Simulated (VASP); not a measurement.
# As in VASP: a series of runs

The runs below take As through single point, with PBE, r2SCAN.

Everything below comes from runs of VASP 6.6.1. Logs are shortened: lines on timing, memory, paths and dates and some standing lists are left out, and cuts for length are marked.

### Step 1. The cell of the first run

The cell holds a slab with vacuum, 4 atoms: a = 4.687 Å, b = 3.543 Å, c = 28.270 Å, α = 90.00°, β = 90.00°, γ = 90.00°.

### Step 2. Single point, PBE (strain -2.5%)

The input, INCAR:

```
  ALGO = Normal
  DIPOL = 0.5 0.5 0.336
  EDIFF = 1E-6
  ENCUT = 400
  GGA = PE
  GGA_COMPAT = False
  IDIPOL = 3
  ISIF = 2
  ISMEAR = -1
  LASPH = True
  LCHARG = False
  LDIPOL = True
  LREAL = False
  LWAVE = False
  NBANDS = 38
  NELM = 120
  NELMDL = -8
  PREC = Accurate
  SIGMA = 0.02
```

The input, KPOINTS:

```
k-points
0
Gamma
  6 8 1
```

The input, POSCAR:

```
As
1.0
    4.6871606320      0.0000000000      0.0000000000
    0.0000000000      3.5430515883      0.0000000000
    0.0000000000      0.0000000000     28.2703730404
As
4
Direct
    0.0706069046      0.0000000000      0.3780525463
    0.4293930954      0.5000000000      0.3780525463
    0.5706069046      0.5000000000      0.2940291405
    0.9293930954      0.0000000000      0.2940291405
```

Potentials or basis: VASP PAW PBE potentials, release 64 (As_d).

The run is started by

```sh
$ cat potpaw_PBE.64/As_d/POTCAR > POTCAR
$ mpirun -np 1 vasp_std > vasp.out
```

OUTCAR:

```text
EDIFF = 1E-6
   ENCUT = 400
   GGA = PE
   ISIF = 2
   ISMEAR = -1
   LASPH = True
   LREAL = False
   NELM = 120
   NELMDL = -8
   PREC = Accurate

 ion  position               nearest neighbor table
   1  0.071  0.000  0.378-   2 2.44   2 2.44   4 2.47
   2  0.429  0.500  0.378-   1 2.44   1 2.44   3 2.47
   3  0.571  0.500  0.294-   4 2.44   4 2.44   2 2.47
   4  0.929  0.000  0.294-   3 2.44   3 2.44   1 2.47

  LATTYP: Found a simple orthorhombic cell.
 ALAT       =     3.5430515883
 B/A-ratio  =     1.3229162814
 C/A-ratio  =     7.9791028541

  Lattice vectors:

 A1 = (   0.0000000000,  -3.5430515883,   0.0000000000)
 A2 = (   4.6871606320,   0.0000000000,   0.0000000000)
 A3 = (   0.0000000000,   0.0000000000,  28.2703730404)

Analysis of symmetry for initial positions (statically):
=====================================================================
 Subroutine PRICEL returns:
 Original cell was already a primitive cell.

 Routine SETGRP: Setting up the symmetry group for a
 simple orthorhombic supercell.

 Subroutine GETGRP returns: Found  8 space group operations
 (whereof  2 operations were pure point group operations)
 out of a pool of  8 trial point group operations.

The static configuration has the point symmetry C_1h.
 The point group associated with its full space group is D_2h.

Analysis of symmetry for dynamics (positions and initial velocities):
=====================================================================
 Subroutine PRICEL returns:
 Original cell was already a primitive cell.

 Routine SETGRP: Setting up the symmetry group for a
 simple orthorhombic supercell.

 Subroutine GETGRP returns: Found  8 space group operations
 (whereof  2 operations were pure point group operations)
 out of a pool of  8 trial point group operations.

The dynamic configuration has the point symmetry C_1h.
 The point group associated with its full space group is D_2h.

 Subroutine INISYM returns: Found  8 space group operations
 (whereof  2 operations are pure point group operations),
 and found     1 'primitive' translations

----------------------------------------------------------------------------------------

                                     Primitive cell

  volume of cell :     469.4819

  direct lattice vectors                    reciprocal lattice vectors
     4.687160632  0.000000000  0.000000000     0.213348779  0.000000000  0.000000000
     0.000000000  3.543051588  0.000000000     0.000000000  0.282242574  0.000000000
     0.000000000  0.000000000 28.270373040     0.000000000  0.000000000  0.035372720
[... 84 lines left out ...]
   LREAL  =      F    real-space projection
[... 7 lines left out ...]
   TEBEG  =    0.0;   TEEND  =   0.0 temperature during run
   PSTRESS=    0.0 pullay stress
   NELECT =      60.0000    total number of electrons
   NUPDOWN=      -1.0000    fix difference up-down
   EMIN   =  10.00;   EMAX   =-10.00  energy-range for DOS
   EFERMI =   0.00;   METHOD = LEGACY
   ISMEAR =    -1;   SIGMA  =   0.02  broadening in eV -4-tet -1-fermi 0-gaus
   EFERMI_NEDOS =   21; number of points for ismear=-14 and -15
   IALGO  =     38    algorithm
   IMIX   =      4    mixing-type and parameters
     AMIX     =   0.40;   BMIX     =  1.00
     AMIX_MAG =   1.60;   BMIX_MAG =  1.00
  volume/ion in A,a.u.               =     117.37       792.06
  Fermi-wavevector in a.u.,A,eV,Ry     =   0.824617  1.558300  9.251870  0.679993
  Thomas-Fermi vector in A             =   1.936333
   LORBIT       =      0    0 simple, 1 ext, 2 COOP (PROOUT), +10 PAW based schemes
   GGA     = PE    functional components
   LHFCALC =     F    Hartree Fock is set to
   AEXX    =    0.0000 exact exchange contribution
   IVDW    =     0    specifies the selected vdW correction
   LEPSILON=     F    determine dielectric tensor
   LRPA    =     F    only Hartree local field effects (RPA)
 non-spin polarized calculation
  energy-cutoff  :      400.00
  volume of cell :      469.48
 maximum number of plane-waves:      8562
 NGX is ok and might be reduce to    32

 dipolmoment           0.000000      0.000000      0.000000 electrons x Angstroem

 number of electron      60.0000011 magnetization

 dipolmoment           0.000000      0.000000     -0.000000 electrons x Angstroem

 Free energy of the ion-electron system (eV)
  ---------------------------------------------------
  ext. energy  EPLUGINS =         0.00000000
  ---------------------------------------------------
  free energy    TOTEN  =       -18.47394357 eV

  energy without entropy =      -18.47394357  energy(sigma->0) =      -18.47394357

 E-fermi :  -2.8323     XC(G=0):  -2.4010

 val. band max:       -3.1591145552   @ k =   0.0000   0.0000   0.0000
 cond. band min:      -2.5136488864   @ k =   0.0000   0.0000   0.0000
 fundamental gap:      0.6454656688
 Fermi energy:        -2.8323493112

 k-point     1 :       0.0000    0.0000    0.0000
  band No.  band energies     occupation
      1     -38.8352      2.00000
      2     -38.8299      2.00000
      3     -38.8036      2.00000
      4     -38.7828      2.00000
      5     -38.7733      2.00000
      6     -38.7314      2.00000
[... 809 lines left out ...]
     37       2.9262      0.00000
     38       2.9262      0.00000

------------------------ aborting loop because EDIFF is reached ----------------------------------------

 vacuum level on the upper side and lower side of the slab       (xc-potential included)        -0.003        -0.003

  FORCE on cell =-STRESS in cart. coord.  units (eV):
  Direction    XX          YY          ZZ          XY          YZ          ZX
  --------------------------------------------------------------------------------------
  -------------------------------------------------------------------------------------
  Total        2.3038266      3.7626552      0.9540534     -0.0000000      0.0000000      0.0000000
  in kB        7.8621536     12.8406246      3.2558502     -0.0000000      0.0000000      0.0000000
  external PRESSURE =       7.9862095 kB  Pullay stress =       0.0000000 kB

 VOLUME and BASIS-vectors are now :
 -----------------------------------------------------------------------------
  energy-cutoff  :      400.00
  volume of cell :      469.48
      direct lattice vectors                 reciprocal lattice vectors
     4.687160632  0.000000000  0.000000000     0.213348779  0.000000000  0.000000000
     0.000000000  3.543051588  0.000000000     0.000000000  0.282242574  0.000000000
     0.000000000  0.000000000 28.270373040     0.000000000  0.000000000  0.035372720

 POSITION                                       TOTAL-FORCE (eV/Angst)
 -----------------------------------------------------------------------------------
      0.33095      0.00000     10.68769        -0.316702      0.000000      0.230575
      2.01263      1.77153     10.68769         0.316702      0.000000      0.230575
      2.67453      1.77153      8.31231        -0.316702      0.000000     -0.230575
      4.35621      0.00000      8.31231         0.316702     -0.000000     -0.230575
 -----------------------------------------------------------------------------------
    total drift:                               -0.000000      0.000000     -0.000224

  FREE ENERGIE OF THE ION-ELECTRON SYSTEM (eV)
  ---------------------------------------------------
  free  energy   TOTEN  =       -18.4739435721 eV

  energy  without entropy=      -18.4739435687  energy(sigma->0) =      -18.47394357

 vacuum level on the upper side and lower side of the slab         1.424         1.424
```

Wall time 8.7 min (1 thread of AMD EPYC 7R43 (Zen 3), shared host); peak memory 0.4 GiB.

What came out:

```
Free energy            : -18.4739 eV
Largest force          : 0.392 eV/Å
Band gap on the k mesh : 0.65 eV
```

Forces on the atoms (eV/Å):
```
As  -0.317  0.000  0.231
As   0.317  0.000  0.231
As  -0.317  0.000 -0.231
As   0.317  0.000 -0.231
```

Caveat: the cell differs from its parent crystal (strain -2.5%).

### Step 3. Single point, r2SCAN (uniaxial x strain -2.5%)

The input, POSCAR:

```
As
1.0
    4.6871606320      0.0000000000      0.0000000000
    0.0000000000      3.6338990649      0.0000000000
    0.0000000000      0.0000000000     28.2703730404
As
4
Direct
    0.0720158591      0.0000000000      0.3779673855
    0.4279841409      0.5000000000      0.3779673855
    0.5720158591      0.5000000000      0.2941143013
    0.9279841409      0.0000000000      0.2941143013
```

The input, INCAR.step1:

```
  PREC = Accurate
  ENCUT = 520
  ISMEAR = 0
  SIGMA = 0.01
  LREAL = F
  LASPH = T
  NELM = 100
  LDIPOL = T
  IDIPOL = 3
  DIPOL = 0.5 0.5 0.336
  NBANDS = 18
  GGA = PE
  ALGO = Normal
  EDIFF = 1E-4
  LWAVE = T
  LCHARG = F
```

The input, INCAR.step2:

```
  PREC = Accurate
  ENCUT = 520
  EDIFF = 1E-6
  ISMEAR = 0
  SIGMA = 0.01
  LREAL = F
  LASPH = T
  NELM = 100
  ALGO = Normal
  ISIF = 2
  LWAVE = F
  LCHARG = T
  LDIPOL = T
  IDIPOL = 3
  DIPOL = 0.5 0.5 0.336
  METAGGA = R2SCAN
  LMIXTAU = T
  LELF = T
  LVHAR = T
  LVACPOTAV = T
  NBANDS = 18
  ISTART = 1
```

The input, KPOINTS:

```
Automatic mesh
0
Gamma
  6 8 1
```

Potentials or basis: VASP PAW PBE potentials, release 64 (As).

The run is started by

```sh
$ cat potpaw_PBE.64/As/POTCAR > POTCAR
$ cp INCAR.step1 INCAR
$ mpirun -np 1 vasp_std > vasp.out
$ cp INCAR.step2 INCAR
$ mpirun -np 1 vasp_std > vasp.out
```

Wall time 27 min (1 thread of Intel Xeon 8259CL, shared host); peak memory 0.59 GiB.

Results (log left out):

```
Free energy            : -58.6254 eV
Largest force          : 0.038 eV/Å
Band gap on the k mesh : 0.99 eV (least direct gap 1.00 eV)
```

Forces in eV/Å, atoms in the order of the input:
```
As  -0.033  0.000  0.017
As   0.033  0.000  0.017
As  -0.033  0.000 -0.017
As   0.033  0.000 -0.017
```

Levels at points of the mesh, in eV from the valence-band top:
```
           k point  band 7  band 8  band 9  band 10  band 11  band 12  band 13  band 14
(0.00, 0.00, 0.00)   -2.93   -1.63   -1.26    -0.01     0.99     2.38     2.87     3.54
(0.50, 0.00, 0.00)   -1.93   -1.93   -0.67    -0.67     1.87     1.87     3.36     3.36
(0.00, 0.50, 0.00)   -2.44   -2.44   -1.86    -1.86     1.53     1.53     2.16     2.16
(0.50, 0.50, 0.00)   -4.19   -4.19   -1.42    -1.42     2.88     2.88     4.72     4.72
```

Caveat: the cell differs from its parent crystal (uniaxial x strain -2.5%); the PAW data sets were made with another functional, which shifts forces and pressure a little.

(Part 1 of 2 ends here.)
